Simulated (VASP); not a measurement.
# MoC4 (Pm-3m) in VASP: further runs, part 2 of 2

VASP 6.6.1. The steps go on from the part before.

### Step 3. Relaxation of cell and atoms, PBE

Input file INCAR:

```
SYSTEM = MoC4
ALGO = Normal ; EDIFF = 1E-7
EDIFFG = -0.04 ; ENCUT = 600
GGA = PE ; GGA_COMPAT = .False.
IBRION = 2 ; ISIF = 3
ISMEAR = 0 ; LASPH = .True.
LCHARG = .False. ; LREAL = .False.
LWAVE = .False. ; NELM = 120
NELMIN = 4 ; NSW = 90
PREC = Accurate ; SIGMA = 0.1
```

Input file KPOINTS:

```
k-points
0
Gamma
  4 4 4
  0 0 0
```

Input file POSCAR:

```
MoC4
1.0
    4.3094634000      0.0000000000      0.0000000000
    0.0000000000      4.3094634000      0.0000000000
    0.0000000000      0.0000000000      4.3094634000
Mo C
1 4
Direct
    0.0000000000      0.0000000000      0.0000000000
    0.5000000000      0.0000000000      0.0000000000
    0.0000000000      0.5000000000      0.0000000000
    0.0000000000      0.0000000000      0.5000000000
    0.5000000000      0.5000000000      0.5000000000
```

Potentials or basis: VASP PAW PBE potentials, release 64 (Mo_sv, C).

Started as:

```sh
$ cat potpaw_PBE.64/Mo_sv/POTCAR potpaw_PBE.64/C/POTCAR > POTCAR
$ mpirun -np 1 vasp_std > vasp.out
```

OUTCAR:

```text
SYSTEM = MoC4
   EDIFF = 1E-7
   EDIFFG = -0.04
   ENCUT = 600
   GGA = PE
   IBRION = 2
   ISIF = 3
   ISMEAR = 0
   LASPH = .True.
   LREAL = .False.
   NELM = 120
   NELMIN = 4
   NSW = 90
   PREC = Accurate

 ion  position               nearest neighbor table
   1  0.000  0.000  0.000-   2 2.15   3 2.15   4 2.15   4 2.15   3 2.15   2 2.15
   2  0.500  0.000  0.000-   1 2.15   1 2.15
   3  0.000  0.500  0.000-   1 2.15   1 2.15
   4  0.000  0.000  0.500-   1 2.15   1 2.15
   5  0.500  0.500  0.500-

  LATTYP: Found a simple cubic cell.
 ALAT       =     4.3094634000

  Lattice vectors:

 A1 = (   4.3094634000,   0.0000000000,   0.0000000000)
 A2 = (   0.0000000000,   4.3094634000,   0.0000000000)
 A3 = (   0.0000000000,   0.0000000000,   4.3094634000)

Analysis of symmetry for initial positions (statically):
=====================================================================
 Subroutine PRICEL returns:
 Original cell was already a primitive cell.

 Routine SETGRP: Setting up the symmetry group for a
 simple cubic supercell.

 Subroutine GETGRP returns: Found 48 space group operations
 (whereof 48 operations were pure point group operations)
 out of a pool of 48 trial point group operations.

The static configuration has the point symmetry O_h .

Analysis of symmetry for dynamics (positions and initial velocities):
=====================================================================
[... 136 lines left out ...]
  volume of cell :       80.03
 maximum number of plane-waves:      2721
 NGX is ok and might be reduce to    36

--------------------------------------- Ionic step        1  -------------------------------------------

 number of electron      30.0000002 magnetization

 Free energy of the ion-electron system (eV)
  ---------------------------------------------------
  ext. energy  EPLUGINS =         0.00000000
  ---------------------------------------------------
  free energy    TOTEN  =       -30.52096751 eV

  energy without entropy =      -30.49480047  energy(sigma->0) =      -30.50788399

 E-fermi :   2.4765     XC(G=0):  -9.7089

 val. band max:        2.4736260271   @ k =   0.0000   0.0000   0.0000
 cond. band min:       2.4946842212   @ k =   0.2500   0.0000   0.0000
 fundamental gap:      0.0210581941
 Fermi energy:         2.4764544642

 k-point     1 :       0.0000    0.0000    0.0000
  band No.  band energies     occupation
      1     -58.5711      2.00000
      2     -32.6397      2.00000
      3     -32.6397      2.00000
      4     -32.6397      2.00000
      5      -8.8154      2.00000
      6      -6.6644      2.00000
[... 286 lines left out ...]
--------------------------------------- Ionic step        3  -------------------------------------------

 number of electron      30.0000003 magnetization

 Free energy of the ion-electron system (eV)
  ---------------------------------------------------
  ext. energy  EPLUGINS =         0.00000000
  ---------------------------------------------------
  free energy    TOTEN  =       -31.31948669 eV

  energy without entropy =      -31.27781619  energy(sigma->0) =      -31.29865144

 E-fermi :   4.0021     XC(G=0): -10.4986

 val. band max:        3.9802655222   @ k =   0.5000   0.5000   0.0000
 cond. band min:       4.0682757066   @ k =   0.5000   0.0000   0.0000
 fundamental gap:      0.0880101844
 Fermi energy:         4.0020744104

 k-point     1 :       0.0000    0.0000    0.0000
  band No.  band energies     occupation
      1     -56.7209      2.00000
      2     -30.9354      2.00000
      3     -30.9354      2.00000
      4     -30.9354      2.00000
      5      -8.2551      2.00000
      6      -5.7238      2.00000
[... 241 lines left out ...]
  FREE ENERGIE OF THE ION-ELECTRON SYSTEM (eV)
  ---------------------------------------------------
  free  energy   TOTEN  =       -31.3194866874 eV

  energy  without entropy=      -31.2778161905  energy(sigma->0) =      -31.29865144

 reached required accuracy - stopping structural energy minimisation
```

OSZICAR:

```text
N       E                     dE             d eps       ncg     rms          rms(c)
DAV:   1     0.198331540144E+03    0.19833E+03   -0.16044E+04   380   0.161E+03
DAV:   2    -0.200675184003E+02   -0.21840E+03   -0.21054E+03   454   0.353E+02
DAV:   3    -0.338884566057E+02   -0.13821E+02   -0.12827E+02   528   0.715E+01
[... 49 lines left out ...]
DAV:  10    -0.313194880036E+02    0.11137E-03   -0.31637E-04   492   0.903E-02    0.160E-02
DAV:  11    -0.313194875474E+02    0.45624E-06   -0.85431E-06   400   0.200E-02    0.115E-02
DAV:  12    -0.313194873581E+02    0.18922E-06   -0.86356E-06   465   0.139E-02    0.982E-03
DAV:  13    -0.313194866506E+02    0.70750E-06   -0.20593E-06   515   0.708E-03    0.150E-03
DAV:  14    -0.313194866874E+02   -0.36810E-07   -0.17219E-07   275   0.273E-03
   3 F= -.31319487E+02 E0= -.31298651E+02  d E =-.798519E+00
```

Wall time 57 s (1 thread of Intel Xeon 8481C, shared host); peak memory 0.22 GiB.

Results:

- Free energy: -31.3195 eV
- Relaxed volume: 13.44 Å³/atom
- Relaxed cell: a = 4.065 Å, b = 4.065 Å, c = 4.065 Å, α = 90.00°, β = 90.00°, γ = 90.00°
- Space group after relaxing (to 0.1 Å): Pm-3m (No. 221)
- Energy gained by relaxing: 159.7 meV/atom
- Ionic steps: 3
- Pressure after relaxing: 0.0 GPa
- Band gap on the k mesh: zero (bands 15 and 16 overlap by 0.98 eV)

Step by step:
| step | energy change (eV) | largest force (eV/Å) | pressure (GPa) | volume (Å³) |
| --- | --- | --- | --- | --- |
| 1 | 0.0000 | 0.0000 | -17.67 | 80.03 |
| 2 | -0.5587 | 0.0000 | 13.93 | 61.28 |
| 3 | -0.7985 | 0.0000 | 0.01 | 67.19 |

Final structure:
```xyz
5
Lattice="4.0655 0.0000 0.0000 0.0000 4.0655 0.0000 0.0000 0.0000 4.0655" Properties=species:S:1:pos:R:3 pbc="T T T"
Mo    0.0000    0.0000    0.0000
C     2.0327    0.0000    0.0000
C     0.0000    2.0327    0.0000
C     0.0000    0.0000    2.0327
C     2.0327    2.0327    2.0327
```

Caveat: the k points lie up to 0.39 Å⁻¹ apart in the final cell, too coarse for converged energies and pressures of a metal; the volume moved by over 15 % at a fixed basis, so the end points are rough.

The gap in the log of VASP goes by the Fermi energy; the results here count the filled bands.